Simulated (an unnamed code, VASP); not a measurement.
# Two plane-wave programs on AlB3Sb4

Contents of INCAR:

```
PREC = Accurate
ENCUT = 520
EDIFF = 1E-7
ISMEAR = 0
SIGMA = 0.01
LREAL = F
LASPH = T
NELM = 100
ALGO = Normal
ISIF = 2
LWAVE = F
LCHARG = F
GGA = PE
NBANDS = 26
```

File KPOINTS:

```
regular mesh
0
Gamma
  6 6 6
```

File POSCAR:

```
AlB3Sb4
1.0
   -2.7542636692      2.7542636692      5.4700860684
    2.7542636692     -2.7542636692      5.4700860684
    2.7542636692      2.7542636692     -5.4700860684
B Sb Al
3 4 1
Direct
    0.7500000000      0.2500000000      0.5000000000
    0.5000000000      0.5000000000      0.0000000000
    0.2500000000      0.7500000000      0.5000000000
    0.1402355735      0.5942214578      0.0000000000
    0.8597644265      0.8597644265      0.4539858843
    0.5942214578      0.1402355735      0.0000000000
    0.4057785422      0.4057785422      0.5460141157
    0.0000000000      0.0000000000      0.0000000000
```

Input for the unnamed code:

```yaml
crystal:
  lattice:
    - [-2.7542636692, 2.7542636692, 5.4700860684]
    - [2.7542636692, -2.7542636692, 5.4700860684]
    - [2.7542636692, 2.7542636692, -5.4700860684]
  atoms:
    - { symbol: B, position: [0.75, 0.25, 0.5] }
    - { symbol: Sb, position: [0.1402355735, 0.5942214578, 0.0] }
    - { symbol: B, position: [0.5, 0.5, 0.0] }
    - { symbol: Sb, position: [0.8597644265, 0.8597644265, 0.4539858843] }
    - { symbol: B, position: [0.25, 0.75, 0.5] }
    - { symbol: Sb, position: [0.5942214578, 0.1402355735, 0.0] }
    - { symbol: Al, position: [0.0, 0.0, 0.0] }
    - { symbol: Sb, position: [0.4057785422, 0.4057785422, 0.5460141157] }
kpoints:
  mp_grid: { grid: [6, 6, 6] }
  band_path:
    path:
      - [0.0, 0.0, 0.0]
      - [0.0, 0.0, 0.5]
      - [0.25, 0.25, 0.25]
      - [0.0, 0.5, 0.0]
      - [0.5, 0.5, -0.5]
      - [0.3133815296, 0.6866184704, -0.3133815296]
      - [-0.3133815296, 0.3133815296, 0.3133815296]
      - [-0.1267630593, 0.1267630593, 0.5]
      - [0.5, 0.5, -0.1267630593]
    npoints: 1
hamiltonian:
  xc: pbe
scf:
  occupations: { method: fixed }
  n_extra_bands: 6
output:
  forces: true
  stress: true
  eigenvalues: true
```

Alike in both runs: task single point; functional PBE; k mesh 6 × 6 × 6; no spin polarisation.

```csv
,VASP,unnamed code
version,VASP 6.6.1,unnamed code
potentials or method,"VASP PAW PBE potentials, release 64 (B, Sb, Al)","plane waves, PAW"
plane-wave cutoff (eV),520,420
occupations,"gaussian, width 0.01 eV",fixed
valence electrons in the cell,32,72
```

|  | VASP | unnamed code | unnamed code less VASP |
| --- | --- | --- | --- |
| gap on the k mesh at the Fermi level (eV) | 0.31 | 0.32 | +0.010 |
| pressure (GPa) | 1.5 | 1.2 | -0.34 |
| rms of the force components (eV/Å) | 0.041 | 0.040 | -0.0010 |

VASP's potentials hold 32 valence electrons a cell and the unnamed code's 72, so a difference there can come from the potentials and not from the codes.

Neither program's run includes spin-orbit coupling.

How long it took:

|  | unnamed code | VASP |
| --- | --- | --- |
| wall time | 13 s | not given |
| run on | 2 threads | 1 core |
| processor | Arm Neoverse V1 | Intel Xeon Platinum 8259CL (Skylake/Cascade Lake) |
| launch command | `dft run input.yaml --threads 2 --pin off --max-ram 3686MiB --backend cpu --events-out ev --progress --plain --runs-dir out` | `mpirun -np 1 vasp_std > vasp.out` |

Each run was timed once on a host shared with other jobs, which can slow it. A run may also have computed things that aren't shown. The unnamed code was a development build.
